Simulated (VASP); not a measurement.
**WC4: single point with PBE**

The system is WC4.

```xyz
5
Lattice="3.4362 0.0000 0.0000 0.0000 3.4362 0.0000 0.0000 0.0000 4.9744" Properties=species:S:1:pos:R:3 pbc="T T T"
W     0.0000    0.0000    5.0757
C     2.7471    1.7181    3.4188
C     0.6891    1.7181    3.4188
C     1.7181    2.7471    3.4188
C     1.7181    0.6891    3.4188
```

The cell was generated, and may not be a known phase.

```json
{"Program": "VASP 6.6.1", "Task": "single point", "Functional": "PBE", "Potentials or basis": "VASP PAW PBE potentials, release 64 (W_sv, C)", "Cutoff": "600 eV", "k mesh": "4 × 4 × 4", "Occupations": "gaussian, width 0.1 eV", "Spin": "no spin polarisation"}
```

The pressure is 0.1 GPa and the largest force is 0.059 eV/Å. The band gap on the k mesh is zero (bands 15 and 16 overlap by 0.97 eV).

Forces on the atoms (eV/Å):
```
W    0.000  0.000  0.059
C    0.033  0.000 -0.015
C   -0.033  0.000 -0.015
C    0.000  0.033 -0.015
C    0.000 -0.033 -0.015
```

Stress tensor (GPa, compression positive):
```
-0.02  0.00  0.00
 0.00 -0.02  0.00
 0.00  0.00  0.41
```

Levels at points of the mesh, in eV from the Fermi level:
| k point | band 12 | band 13 | band 14 | band 15 | band 16 | band 17 | band 18 | band 19 |
| --- | --- | --- | --- | --- | --- | --- | --- | --- |
| (0.00, 0.00, 0.00) | -2.81 | -2.81 | -0.36 | -0.24 | -0.24 | 1.43 | 1.86 | 2.59 |
| (0.50, 0.00, 0.00) | -5.42 | -0.89 | -0.48 | -0.47 | -0.18 | 1.07 | 2.51 | 3.40 |
| (0.50, 0.50, 0.00) | -4.96 | -4.96 | -0.41 | 0.73 | 0.78 | 0.78 | 1.48 | 4.63 |
| (0.00, 0.00, 0.50) | -3.07 | -1.66 | -0.12 | 0.11 | 0.11 | 1.39 | 2.13 | 2.13 |
| (0.50, 0.00, 0.50) | -5.87 | -0.99 | -0.66 | -0.56 | 1.15 | 1.31 | 2.85 | 3.93 |
| (0.50, 0.50, 0.50) | -4.81 | -4.81 | 0.29 | 0.29 | 0.39 | 0.43 | 1.49 | 3.45 |

It took 25 s on 1 thread of Intel Xeon 8481C, on a shared host, peak memory 0.19 GiB.

Caveat: the k points lie up to 0.46 Å⁻¹ apart, too coarse for converged energies and pressures of a metal; spin-orbit coupling is left out, which moves the levels of the heavy elements.
